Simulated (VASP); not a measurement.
# Te2Pt in VASP: a series of runs

Te2Pt is run at these levels: PBE+D3(BJ), PBE; tasks: single point.

Everything below comes from runs of VASP 6.6.1. Logs are shortened: lines on timing, memory, paths and dates and some standing lists are left out, and cuts for length are marked.

### 1 The cell of the first run

The cell holds a slab with vacuum, 12 atoms: a = 4.034 Å, b = 4.034 Å, c = 62.007 Å, α = 90.00°, β = 90.00°, γ = 120.00°.

### 2 Single point, PBE+D3(BJ) (a layer taken out of the bulk)

INCAR reads:

```
PREC     = Accurate       # precision mode
ENCUT    = 400            # plane-wave cutoff, eV
EDIFF    = 1E-6           # SCF threshold, eV
ISMEAR   = 0              # smearing method
SIGMA    = 0.1            # smearing width, eV
LREAL    = F              # projectors in reciprocal space
LASPH    = T              # aspherical terms in the spheres
NELM     = 120            # most SCF steps
ALGO     = Normal         # electronic algorithm
ISIF     = 2              # what is computed and relaxed
LWAVE    = F              # write WAVECAR
LCHARG   = F              # write CHGCAR
LDIPOL   = T            
IDIPOL   = 3            
DIPOL    = 0.5 0.5 0.500
GGA      = PE             # functional
IVDW     = 12             # dispersion correction
NBANDS   = 56             # bands
GGA_COMPAT= F            
NELMDL   = -8
```

KPOINTS reads:

```
Automatic mesh
0
Gamma
  12 12 1
```

POSCAR reads:

```
Te2Pt
1.0
    4.0336595315      0.0000000000      0.0000000000
   -2.0168297657      3.4932516245      0.0000000000
    0.0000000000      0.0000000000     62.0069878260
Te Pt
8 4
Direct
    0.6666666667      0.3333333333      0.3537636019
    0.3333333333      0.6666666667      0.3980284708
    0.6666666667      0.3333333333      0.4366583821
    0.3333333333      0.6666666667      0.4808287467
    0.6666666667      0.3333333333      0.5191712533
    0.3333333333      0.6666666667      0.5633416179
    0.6666666667      0.3333333333      0.6019715292
    0.3333333333      0.6666666667      0.6462363981
    0.0000000000      0.0000000000      0.3762473852
    0.0000000000      0.0000000000      0.4586945951
    0.0000000000      0.0000000000      0.5413054049
    0.0000000000      0.0000000000      0.6237526148
```

Potentials or basis: VASP PAW PBE potentials, release 64 (Te, Pt).

The run is started by

```sh
$ cat potpaw_PBE.64/Te/POTCAR potpaw_PBE.64/Pt/POTCAR > POTCAR
$ mpirun -np 1 vasp_std > vasp.out
```

OUTCAR:

```text
PREC = Accurate
   ENCUT = 400
   EDIFF = 1E-6
   ISMEAR = 0
   LREAL = F
   LASPH = T
   NELM = 120
   ISIF = 2
   GGA = PE
   IVDW = 12
   NELMDL = -8
 IVDW          = 12

 ion  position               nearest neighbor table
   1  0.667  0.333  0.354-   9 2.71   9 2.71   9 2.71   2 3.60   2 3.60   2 3.60
   2  0.333  0.667  0.398-   9 2.69   9 2.69   9 2.69   3 3.34   3 3.34   3 3.34   1 3.60   1 3.60
                             1 3.60
   3  0.667  0.333  0.437-  10 2.70  10 2.70  10 2.70   2 3.34   2 3.34   2 3.34   4 3.60   4 3.60
                             4 3.60
   4  0.333  0.667  0.481-  10 2.70  10 2.70  10 2.70   5 3.33   5 3.33   5 3.33   3 3.60   3 3.60
                             3 3.60
   5  0.667  0.333  0.519-  11 2.70  11 2.70  11 2.70   4 3.33   4 3.33   4 3.33   6 3.60   6 3.60
                             6 3.60
   6  0.333  0.667  0.563-  11 2.70  11 2.70  11 2.70   7 3.34   7 3.34   7 3.34   5 3.60   5 3.60
                             5 3.60
   7  0.667  0.333  0.602-  12 2.69  12 2.69  12 2.69   6 3.34   6 3.34   6 3.34   8 3.60   8 3.60
                             8 3.60
   8  0.333  0.667  0.646-  12 2.71  12 2.71  12 2.71   7 3.60   7 3.60   7 3.60
   9  0.000  0.000  0.376-   2 2.69   2 2.69   2 2.69   1 2.71   1 2.71   1 2.71
  10  0.000  0.000  0.459-   3 2.70   3 2.70   3 2.70   4 2.70   4 2.70   4 2.70
  11  0.000  0.000  0.541-   6 2.70   6 2.70   6 2.70   5 2.70   5 2.70   5 2.70
  12  0.000  0.000  0.624-   7 2.69   7 2.69   7 2.69   8 2.71   8 2.71   8 2.71

  LATTYP: Found a hexagonal cell.
 ALAT       =     4.0336595315
 C/A-ratio  =    15.3723900943

  Lattice vectors:

 A1 = (   4.0336595315,   0.0000000000,   0.0000000000)
 A2 = (  -2.0168297657,   3.4932516245,   0.0000000000)
 A3 = (   0.0000000000,   0.0000000000,  62.0069878260)

Analysis of symmetry for initial positions (statically):
=====================================================================
 Subroutine PRICEL returns:
 Original cell was already a primitive cell.

 Routine SETGRP: Setting up the symmetry group for a
 hexagonal supercell.

 Subroutine GETGRP returns: Found 12 space group operations
 (whereof 12 operations were pure point group operations)
 out of a pool of 24 trial point group operations.

The static configuration has the point symmetry D_3d.

Analysis of symmetry for dynamics (positions and initial velocities):
=====================================================================
 Subroutine PRICEL returns:
 Original cell was already a primitive cell.

 Routine SETGRP: Setting up the symmetry group for a
 hexagonal supercell.

 Subroutine GETGRP returns: Found 12 space group operations
[... 138 lines left out ...]
  volume/ion in A,a.u.               =      72.81       491.34
  Fermi-wavevector in a.u.,A,eV,Ry     =   0.761692  1.439388  7.893747  0.580174
  Thomas-Fermi vector in A             =   1.860988
   LORBIT       =      0    0 simple, 1 ext, 2 COOP (PROOUT), +10 PAW based schemes
   GGA     = PE    functional components
   LHFCALC =     F    Hartree Fock is set to
   AEXX    =    0.0000 exact exchange contribution
   IVDW    =    12    specifies the selected vdW correction
   LEPSILON=     F    determine dielectric tensor
   LRPA    =     F    only Hartree local field effects (RPA)
 non-spin polarized calculation
 Gauss-broadening in eV      SIGMA  =   0.10
  energy-cutoff  :      400.00
  volume of cell :      873.71
 maximum number of plane-waves:     16091
 NGX is ok and might be reduce to    28

 number of electron      88.0000016 magnetization

 dipolmoment           0.000000      0.000000     -0.000000 electrons x Angstroem

 Free energy of the ion-electron system (eV)
  ---------------------------------------------------
  ext. energy  EPLUGINS =         0.00000000
  ---------------------------------------------------
  free energy    TOTEN  =       -53.99489779 eV

  energy without entropy =      -53.96691883  energy(sigma->0) =      -53.98090831

 E-fermi :   0.0062     XC(G=0):  -3.7907

 val. band max:       -0.0035260348   @ k =   0.3333   0.1667   0.0000
 cond. band min:       0.0534557917   @ k =   0.2500   0.0833   0.0000
 fundamental gap:      0.0569818265
 Fermi energy:         0.0061711505

 k-point     1 :       0.0000    0.0000    0.0000
  band No.  band energies     occupation
      1     -14.0425      2.00000
      2     -13.8062      2.00000
      3     -13.4594      2.00000
      4     -13.1017      2.00000
      5     -12.2629      2.00000
      6     -11.6599      2.00000
[... 1110 lines left out ...]
     55       4.5648      0.00000
     56       5.4694      0.00000

------------------------ aborting loop because EDIFF is reached ----------------------------------------

 vacuum level on the upper side and lower side of the slab       (xc-potential included)        -0.005        -0.005

 Edisp (eV)   -6.07040

 E8    (eV) :    -2.8329

  FORCE on cell =-STRESS in cart. coord.  units (eV):
  Direction    XX          YY          ZZ          XY          YZ          ZX
  --------------------------------------------------------------------------------------
  -------------------------------------------------------------------------------------
  Total      -0.44616    -0.44616    -0.33470    -0.00000     0.00000     0.00000
  in kB      -0.81815    -0.81815    -0.61376    -0.00000     0.00000     0.00000
  external pressure =       -0.75 kB  Pullay stress =        0.00 kB

 VOLUME and BASIS-vectors are now :
 -----------------------------------------------------------------------------
  energy-cutoff  :      400.00
  volume of cell :      873.71
      direct lattice vectors                 reciprocal lattice vectors
     4.033659531  0.000000000  0.000000000     0.247913834  0.143133119  0.000000000
    -2.016829766  3.493251625  0.000000000     0.000000000  0.286266238  0.000000000
     0.000000000  0.000000000 62.006987826     0.000000000  0.000000000  0.016127215

 POSITION                                       TOTAL-FORCE (eV/Angst)
 -----------------------------------------------------------------------------------
      2.01683      1.16442     21.93582         0.000000     -0.000000      0.018073
     -0.00000      2.32883     24.68055         0.000000      0.000000     -0.008983
      2.01683      1.16442     27.07587        -0.000000     -0.000000      0.006147
     -0.00000      2.32883     29.81474         0.000000     -0.000000     -0.005872
      2.01683      1.16442     32.19225        -0.000000      0.000000      0.005872
     -0.00000      2.32883     34.93112         0.000000      0.000000     -0.006147
      2.01683      1.16442     37.32644        -0.000000     -0.000000      0.008983
     -0.00000      2.32883     40.07117        -0.000000      0.000000     -0.018073
      0.00000      0.00000     23.32997         0.000000     -0.000000      0.001084
      0.00000      0.00000     28.44227         0.000000     -0.000000     -0.001128
      0.00000      0.00000     33.56472         0.000000     -0.000000      0.001128
      0.00000      0.00000     38.67702         0.000000      0.000000     -0.001084
 -----------------------------------------------------------------------------------
    total drift:                               -0.000000     -0.000000     -0.000000

  FREE ENERGIE OF THE ION-ELECTRON SYSTEM (eV)
  ---------------------------------------------------
  free  energy   TOTEN  =       -60.0652969998 eV

  energy  without entropy=      -60.0373180374  energy(sigma->0) =      -60.05130752

 vacuum level on the upper side and lower side of the slab         4.384         4.384
```

OSZICAR:

```text
N       E                     dE             d eps       ncg     rms          rms(c)
DAV:   1     0.612554152923E+03    0.61255E+03   -0.26180E+04  2152   0.965E+02
DAV:   2     0.205242784588E+02   -0.59203E+03   -0.56687E+03  3080   0.197E+02
DAV:   3    -0.530188394057E+02   -0.73543E+02   -0.71803E+02  2584   0.738E+01
[... 22 lines left out ...]
DAV:  26    -0.539948839605E+02   -0.32389E-05   -0.83754E-08  1392   0.952E-04    0.317E-03
DAV:  27    -0.539948931047E+02   -0.91442E-05   -0.64538E-07  1576   0.156E-03    0.356E-03
DAV:  28    -0.539948948403E+02   -0.17356E-05   -0.49555E-08  1496   0.694E-04    0.354E-03
DAV:  29    -0.539948968525E+02   -0.20122E-05   -0.42527E-08  1416   0.657E-04    0.260E-03
DAV:  30    -0.539948977940E+02   -0.94150E-06   -0.17369E-08  1408   0.413E-04
   1 F= -.60065297E+02 E0= -.60051308E+02  d E =-.279790E-01
```

Wall time 18 min (1 thread of AMD EPYC 9R45 (Zen 5), shared host); peak memory 0.94 GiB.

What came out:

```
Free energy                : -60.0653 eV
Largest force              : 0.018 eV/Å
Band gap on the k mesh     : zero (bands 44 and 45 overlap by 1.09 eV)
Dispersion energy per atom : -0.506 eV
```

Forces in eV/Å, atoms in the order of the input:
```
Te   0.000  0.000  0.018
Te   0.000  0.000 -0.009
Te   0.000  0.000  0.006
Te   0.000  0.000 -0.006
Te   0.000  0.000  0.006
Te   0.000  0.000 -0.006
Te   0.000  0.000  0.009
Te   0.000  0.000 -0.018
Pt   0.000  0.000  0.001
Pt   0.000  0.000 -0.001
Pt   0.000  0.000  0.001
Pt   0.000  0.000 -0.001
```

Caveat: the cell differs from its parent crystal (a layer taken out of the bulk); spin-orbit coupling is left out, which moves the levels of the heavy elements.

### 3 Single point, PBE+D3(BJ)

INCAR reads:

```
SYSTEM = Te2Pt
ALGO = Normal ; DIPOL = 0.5 0.5 0.500
EDIFF = 1E-6 ; ENCUT = 400
GGA = PE ; GGA_COMPAT = .False.
IDIPOL = 3 ; ISIF = 2
ISMEAR = 0 ; IVDW = 12
LASPH = .True. ; LCHARG = .False.
LDIPOL = .True. ; LREAL = .False.
LWAVE = .False. ; NBANDS = 56
NELM = 120 ; NELMDL = -8
PREC = Accurate ; SIGMA = 0.1
```

KPOINTS reads:

```
k-points
0
Gamma
  12 12 1
  0 0 0
```

POSCAR reads:

```
Te2Pt
1.0
    4.0336594709      0.0000000000      0.0000000000
   -2.0168297355      3.4932515720      0.0000000000
    0.0000000000      0.0000000000     62.0069878260
Te Pt
8 4
Direct
    0.6666666667      0.3333333333      0.3537635891
    0.3333333333      0.6666666667      0.3980284601
    0.6666666667      0.3333333333      0.4366583776
    0.3333333333      0.6666666667      0.4808287450
    0.6666666667      0.3333333333      0.5191712550
    0.3333333333      0.6666666667      0.5633416224
    0.6666666667      0.3333333333      0.6019715399
    0.3333333333      0.6666666667      0.6462364109
    0.0000000000      0.0000000000      0.3762473730
    0.0000000000      0.0000000000      0.4586945921
    0.0000000000      0.0000000000      0.5413054079
    0.0000000000      0.0000000000      0.6237526270
```

Potentials or basis: VASP PAW PBE potentials, release 64 (Te, Pt).

The run is started by

```sh
$ cat potpaw_PBE.64/Te/POTCAR potpaw_PBE.64/Pt/POTCAR > POTCAR
$ mpirun -np 1 vasp_std > vasp.out
```

It took 50 min on 1 thread of Oxide Virtual Turin-like, shared host; peak memory 0.95 GiB.

It converged, with:

```yaml
Free_energy: -60.0653 eV
Largest_force: 0.018 eV/Å
Band_gap_on_the_k_mesh: zero (bands 44 and 45 overlap by 1.09 eV)
Dispersion_energy_per_atom: -0.506 eV
```

Forces on the atoms (eV/Å):
```
Te   0.000  0.000  0.018
Te   0.000  0.000 -0.009
Te   0.000  0.000  0.006
Te   0.000  0.000 -0.006
Te   0.000  0.000  0.006
Te   0.000  0.000 -0.006
Te   0.000  0.000  0.009
Te   0.000  0.000 -0.018
Pt   0.000  0.000  0.001
Pt   0.000  0.000 -0.001
Pt   0.000  0.000  0.001
Pt   0.000  0.000 -0.001
```

Levels at points of the mesh, in eV from the Fermi level:
```tsv
k point	band 42	band 43	band 44	band 45	band 46	band 47
(0.00, 0.00, 0.00)	-0.47	0.31	1.01	1.01	1.18	1.45
(0.50, 0.00, 0.00)	-2.22	-1.51	-0.93	0.31	0.48	0.93
```

Caveat: spin-orbit coupling is left out, which moves the levels of the heavy elements.

### 4 Single point, PBE

INCAR reads:

```
SYSTEM = Te2Pt
  PREC = Accurate
  ENCUT = 400
  EDIFF = 1E-6
  ISMEAR = 0
  SIGMA = 0.1
  LREAL = .FALSE.
  LASPH = .TRUE.
  NELM = 120
  ALGO = Normal
  ISIF = 2
  LWAVE = .FALSE.
  LCHARG = .TRUE.
  LDIPOL = .TRUE.
  IDIPOL = 3
  DIPOL = 0.5 0.5 0.500
  GGA = PE
  LELF = .TRUE.
  LVHAR = .TRUE.
  LVACPOTAV = .TRUE.
  NBANDS = 56
  GGA_COMPAT = .FALSE.
  NELMDL = -8
```

KPOINTS reads:

```
regular mesh
0
G
  12 12 1
  0 0 0
```

POSCAR is that of step 3.

The run is started by

```sh
$ cat potpaw_PBE.64/Te/POTCAR potpaw_PBE.64/Pt/POTCAR > POTCAR
$ mpirun -np 1 vasp_std > vasp.out
```

It took 45 min on 1 thread of Oxide Virtual Turin-like, shared host; peak memory 0.94 GiB.

It converged, with:

```yaml
Free_energy: -53.9949 eV
Largest_force: 0.120 eV/Å
Band_gap_on_the_k_mesh: zero (bands 44 and 45 overlap by 1.09 eV)
Work_function_of_the_upper_face: 4.38 eV
Work_function_of_the_lower_face: 4.38 eV
```

Forces on the atoms (eV/Å):
```
Te   0.000  0.000 -0.120
Te   0.000  0.000 -0.089
Te   0.000  0.000  0.018
Te   0.000  0.000 -0.030
Te   0.000  0.000  0.030
Te   0.000  0.000 -0.018
Te   0.000  0.000  0.089
Te   0.000  0.000  0.120
Pt   0.000  0.000 -0.109
Pt   0.000  0.000 -0.005
Pt   0.000  0.000  0.005
Pt   0.000  0.000  0.109
```

Levels at points of the mesh, in eV from the Fermi level:
```csv
k point,band 41,band 42,band 43,band 44,band 45,band 46,band 47,band 48
"(0.00, 0.00, 0.00)",-0.47,-0.47,0.31,1.01,1.01,1.18,1.45,1.45
"(0.50, 0.00, 0.00)",-2.32,-2.22,-1.51,-0.93,0.31,0.48,0.93,1.11
```

Caveat: spin-orbit coupling is left out, which moves the levels of the heavy elements.

The gap in the log of VASP goes by the Fermi energy; the results here count the filled bands.